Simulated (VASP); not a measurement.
# Al7RhN8 (P1) in VASP: single point with PBEsol

Aim: the single point of Al7RhN8 with PBEsol.

Program: VASP 6.6.1. These are calculated values, not measurements. Logs are shortened: lines on timing, memory, paths and dates and some standing lists are left out, and cuts for length are marked.

### Step 1. The cell of the first run

The typed cell holds 16 atoms: a = 6.220 Å, b = 6.220 Å, c = 4.980 Å, α = 90.00°, β = 90.00°, γ = 120.00°.

### Step 2. Single point, PBEsol, collinear spin, ferromagnetic start

Input file INCAR:

```
SYSTEM = Al7RhN8
  PREC = Accurate
  ENCUT = 520
  EDIFF = 1E-6
  ISMEAR = 0
  SIGMA = 0.05
  LREAL = Auto
  LASPH = .True.
  NELM = 150
  ALGO = Normal
  ISIF = 2
  LWAVE = .False.
  LCHARG = .False.
  ISPIN = 2
  MAGMOM = -0.31 0 0 0 0 0 0 0 0 0 0 0 -0.04 -0.04 -0.04 0
  LORBIT = 11
  LMAXMIX = 4
  GGA = PS
  NBANDS = 56
```

Input file KPOINTS:

```
Automatic mesh
0
Gamma
  3 3 4
  0 0 0
```

Input file POSCAR:

```
Al7RhN8
1.0
    6.2200009000      0.0000000000      0.0000000000
   -3.1100004000      5.3866788000      0.0000000000
    0.0000000000      0.0000000000      4.9800000000
Rh Al N
1 7 8
Direct
    0.3332115613      0.1672873167      0.9670025164
    0.3371524352      0.6691299461      0.0064966929
    0.8310097354      0.1628412527      0.0067394622
    0.8312705180      0.6690789620      0.0063765683
    0.1638091504      0.3364534779      0.4978083476
    0.1639564111      0.8287378261      0.4974977478
    0.6717424666      0.3364334148      0.4976738655
    0.6665031960      0.8336231416      0.5028267348
    0.3332061996      0.1673614626      0.4090220889
    0.3358177260      0.6684647710      0.3817808908
    0.8317487646      0.1643737163      0.3819538471
    0.8319002051      0.6684144230      0.3817133424
    0.1519113100      0.3481628199      0.8755005379
    0.1521889848      0.8049622370      0.8750210269
    0.6952935430      0.3479837801      0.8753603230
    0.6664697336      0.8336573798      0.8821300011
```

Potentials or basis: VASP PAW PBE potentials, release 64 (Rh_pv, Al, N).

On the command line:

```
$ cat potpaw_PBE.64/Rh_pv/POTCAR potpaw_PBE.64/Al/POTCAR potpaw_PBE.64/N/POTCAR > POTCAR
$ mpirun -np 1 vasp_std > vasp.out
```

OUTCAR:

```text
SYSTEM = Al7RhN8
   PREC = Accurate
   ENCUT = 520
   EDIFF = 1E-6
   ISMEAR = 0
   LREAL = Auto
   LASPH = .True.
   NELM = 150
   ISIF = 2
   ISPIN = 2
   LORBIT = 11
   GGA = PS

 ion  position               nearest neighbor table
   1  0.333  0.167  0.967-  15 2.00  13 2.00  14 2.00   9 2.20   5 2.96   7 2.96   6 2.97   2 3.12
                             4 3.12   3 3.12   3 3.12   4 3.12   2 3.12   6 3.21   7 3.21   5 3.21
   2  0.337  0.669  0.006-  14 1.85  13 1.85  10 1.87  16 1.88   6 3.03   5 3.03   8 3.04   3 3.07
                             8 3.07   4 3.07   5 3.10   6 3.10   1 3.12   1 3.12   4 3.15   3 3.15
   3  0.831  0.163  0.007-  15 1.85  13 1.85  11 1.87  16 1.88   7 3.03   5 3.03   8 3.04   2 3.07
                             4 3.07   8 3.07   5 3.10   7 3.11   1 3.12   1 3.12   4 3.15   2 3.15
   4  0.831  0.669  0.006-  14 1.85  15 1.85  12 1.87  16 1.88   6 3.03   7 3.03   8 3.04   8 3.07
                             3 3.07   2 3.07   7 3.10   6 3.10   1 3.12   1 3.12   2 3.15   3 3.15
   5  0.164  0.336  0.498-   9 1.88  11 1.88  10 1.88  13 1.89   1 2.96   3 3.03   2 3.03   7 3.06
                             6 3.06   2 3.10   3 3.10   8 3.11   8 3.11   6 3.16   7 3.16   1 3.21
   6  0.164  0.829  0.497-   9 1.88  12 1.88  10 1.88  14 1.88   1 2.97   2 3.03   4 3.03   5 3.06
                             7 3.06   4 3.10   2 3.10   8 3.11   8 3.11   7 3.16   5 3.16   1 3.21
   7  0.672  0.336  0.498-   9 1.88  12 1.88  11 1.88  15 1.89   1 2.96   3 3.03   4 3.03   5 3.06
                             6 3.06   4 3.10   3 3.11   8 3.11   8 3.11   6 3.16   5 3.16   1 3.21
   8  0.667  0.834  0.503-  12 1.88  10 1.88  11 1.88  16 1.89   3 3.04   2 3.04   4 3.04   4 3.07
                             2 3.07   3 3.07   7 3.11   6 3.11   5 3.11   5 3.11   6 3.11   7 3.11
   9  0.333  0.167  0.409-   5 1.88   7 1.88   6 1.88   1 2.20
  10  0.336  0.668  0.382-   2 1.87   5 1.88   6 1.88   8 1.88
  11  0.832  0.164  0.382-   3 1.87   7 1.88   5 1.88   8 1.88
  12  0.832  0.668  0.382-   4 1.87   7 1.88   6 1.88   8 1.88
  13  0.152  0.348  0.876-   2 1.85   3 1.85   5 1.89   1 2.00
  14  0.152  0.805  0.875-   2 1.85   4 1.85   6 1.88   1 2.00
  15  0.695  0.348  0.875-   3 1.85   4 1.85   7 1.89   1 2.00
  16  0.666  0.834  0.882-   3 1.88   2 1.88   4 1.88   8 1.89

  LATTYP: Found a hexagonal cell.
 ALAT       =     6.2200009000
 C/A-ratio  =     0.8006429710

  Lattice vectors:

 A1 = (   6.2200009000,   0.0000000000,   0.0000000000)
 A2 = (  -3.1100004000,   5.3866788000,   0.0000000000)
 A3 = (   0.0000000000,   0.0000000000,   4.9800000000)

Analysis of symmetry for initial positions (statically):
=====================================================================
 Subroutine PRICEL returns:
 Original cell was already a primitive cell.

 Routine SETGRP: Setting up the symmetry group for a
 hexagonal supercell.

 Subroutine GETGRP returns: Found  1 space group operations
 (whereof  1 operations were pure point group operations)
 out of a pool of 24 trial point group operations.

The static configuration has the point symmetry C_1 .

[... 201 lines left out ...]
 fundamental gap:      0.0010179384
 Fermi energy:         8.1738771183

 spin component 1

 k-point     1 :       0.0000    0.0000    0.0000
  band No.  band energies     occupation
      1     -38.5988      1.00000
      2     -38.5955      1.00000
      3     -38.3950      1.00000
      4      -8.9134      1.00000
      5      -7.0134      1.00000
      6      -7.0130      1.00000
[... 996 lines left out ...]
     49      14.3800      0.00000
     50      14.9006      0.00000
 Fermi energy:         8.1738771183

 spin component 2

 k-point     1 :       0.0000    0.0000    0.0000
  band No.  band energies     occupation
      1     -38.9498      1.00000
      2     -38.9471      1.00000
      3     -38.5392      1.00000
      4      -8.9410      1.00000
      5      -7.0525      1.00000
      6      -7.0521      1.00000
[... 996 lines left out ...]
     49      14.3180      0.00000
     50      14.8739      0.00000
 [bands above 50 left out]

------------------------ aborting loop because EDIFF is reached ----------------------------------------

  FORCE on cell =-STRESS in cart. coord.  units (eV):
  Direction    XX          YY          ZZ          XY          YZ          ZX
  --------------------------------------------------------------------------------------
  -------------------------------------------------------------------------------------
  Total        7.8797249      7.8266186      4.0082811     -0.0076652      0.0131965     -0.0034188
  in kB       75.6625143     75.1525779     38.4882246     -0.0736029      0.1267154     -0.0328279
  external PRESSURE =      63.1011056 kB  Pullay stress =       0.0000000 kB

 VOLUME and BASIS-vectors are now :
 -----------------------------------------------------------------------------
  energy-cutoff  :      520.00
  volume of cell :      166.86
      direct lattice vectors                 reciprocal lattice vectors
     6.220000900  0.000000000  0.000000000     0.160771681  0.092821572  0.000000000
    -3.110000400  5.386678800  0.000000000     0.000000000  0.185643146  0.000000000
     0.000000000  0.000000000  4.980000000     0.000000000  0.000000000  0.200803213

 POSITION                                       TOTAL-FORCE (eV/Angst)
 -----------------------------------------------------------------------------------
      1.55231      0.90112      4.81567        -0.004363     -0.008861     -0.104092
      0.01609      3.60439      0.03235         0.057095      0.029879      0.053201
      4.66244      0.87717      0.03356         0.001070     -0.054873      0.043439
      3.08967      3.60411      0.03176        -0.055553      0.027375      0.054194
     -0.02748      1.81237      2.47909        -0.015375      0.007957     -0.041272
     -1.55757      4.46414      2.47754         0.007509     -0.014034     -0.041563
[... 8 lines left out ...]
      3.24250      1.87448      4.35929        -0.082655     -0.037620      0.020083
      1.55277      4.49064      4.39301         0.004946     -0.005821     -0.020019
 -----------------------------------------------------------------------------------
    total drift:                               -0.001746      0.002256      0.017088

  FREE ENERGIE OF THE ION-ELECTRON SYSTEM (eV)
  ---------------------------------------------------
  free  energy   TOTEN  =      -122.8315221440 eV

  energy  without entropy=     -122.8272538267  energy(sigma->0) =     -122.82938799

 total charge

# of ion       s       p       d       tot
------------------------------------------
    1        0.376   6.295   7.152  13.822
    2        0.376   0.465   0.000   0.841
    3        0.376   0.465   0.000   0.841
    4        0.376   0.465   0.000   0.841
    5        0.372   0.450   0.000   0.822
    6        0.372   0.450   0.000   0.822
[... 8 lines left out ...]
   15        1.237   2.573   0.000   3.810
   16        1.218   2.640   0.000   3.858
--------------------------------------------------
tot         12.814  30.304   7.152  50.270

 magnetization (x)

# of ion       s       p       d       tot
------------------------------------------
    1       -0.003  -0.020  -0.338  -0.361
    2       -0.001  -0.002   0.000  -0.003
    3       -0.001  -0.002   0.000  -0.003
    4       -0.001  -0.002   0.000  -0.003
    5        0.000  -0.000   0.000  -0.000
    6        0.000  -0.000   0.000  -0.000
[... 8 lines left out ...]
   15       -0.003  -0.029   0.000  -0.033
   16       -0.000  -0.001   0.000  -0.001
--------------------------------------------------
tot         -0.017  -0.124  -0.338  -0.478
```

stdout:

```text
POSCAR found type information on POSCAR RhAlN
 POSCAR found :  3 types and      16 ions
 scaLAPACK will be used
 -----------------------------------------------------------------------------
|                                                                             |
|                                                                             |
|     You enforced a specific xc type in the INCAR file but a different       |
|     I HOPE YOU KNOW WHAT YOU ARE DOING!                                     |
|                                                                             |
 -----------------------------------------------------------------------------

 LDA part: xc-table for (Slater+PW92), standard interpolation
 POSCAR, INCAR and KPOINTS ok, starting setup
 FFT: planning ... GRIDC
 FFT: planning ... GRID_SOFT
 FFT: planning ... GRID
 WAVECAR not read
 entering main loop
```

It took 19 min on 1 thread of Intel Xeon 8259CL, shared host; peak memory 0.49 GiB.

What came out:

| Quantity | Value |
| --- | --- |
| Free energy | -122.8315 eV |
| Pressure | 6.3 GPa |
| Largest force | 0.109 eV/Å |
| Net moment | -0.61 μB per cell |
| Site moments | Rh -0.36; Al -0.00; N -0.00, -0.03 (each value once) μB |
| Valence electrons inside the program's atomic spheres | Rh 13.82; Al 0.84, 0.82 (each value once); N 3.76, 3.86, 3.81 (each value once) |

Forces on the atoms (eV/Å):
```
Rh  -0.004 -0.009 -0.104
Al   0.057  0.030  0.053
Al   0.001 -0.055  0.043
Al  -0.056  0.027  0.054
Al  -0.015  0.008 -0.041
Al   0.008 -0.014 -0.042
Al   0.014  0.000 -0.038
Al  -0.008  0.008  0.000
N    0.001 -0.007  0.018
N   -0.003  0.002  0.004
N    0.003 -0.001  0.001
N    0.002  0.002  0.002
N    0.086 -0.051  0.015
N   -0.008  0.104  0.034
N   -0.083 -0.038  0.020
N    0.005 -0.006 -0.020
```

Levels at points of the mesh, in eV from the Fermi level:
Spin up:
```csv
k point,band 34,band 35,band 36,band 37,band 38,band 39,band 40,band 41,band 42,band 43
"(0.00, 0.00, 0.00)",-2.37,-2.37,-1.05,-1.05,-0.69,0.79,0.79,2.27,4.06,4.06
"(0.00, 0.00, 0.50)",-2.59,-2.59,-1.02,-1.02,0.66,0.67,1.26,3.42,3.43,3.57
```
Spin down:
| k point | band 34 | band 35 | band 36 | band 37 | band 38 | band 39 | band 40 | band 41 | band 42 | band 43 |
| --- | --- | --- | --- | --- | --- | --- | --- | --- | --- | --- |
| (0.00, 0.00, 0.00) | -2.39 | -2.39 | -1.18 | -1.17 | -0.79 | 0.56 | 0.56 | 2.22 | 4.04 | 4.05 |
| (0.00, 0.00, 0.50) | -2.60 | -2.60 | -1.15 | -1.15 | 0.44 | 0.44 | 1.13 | 3.41 | 3.42 | 3.54 |

Caveat: the k points lie up to 0.39 Å⁻¹ apart; the PAW data sets were made with another functional, which shifts forces and pressure a little.
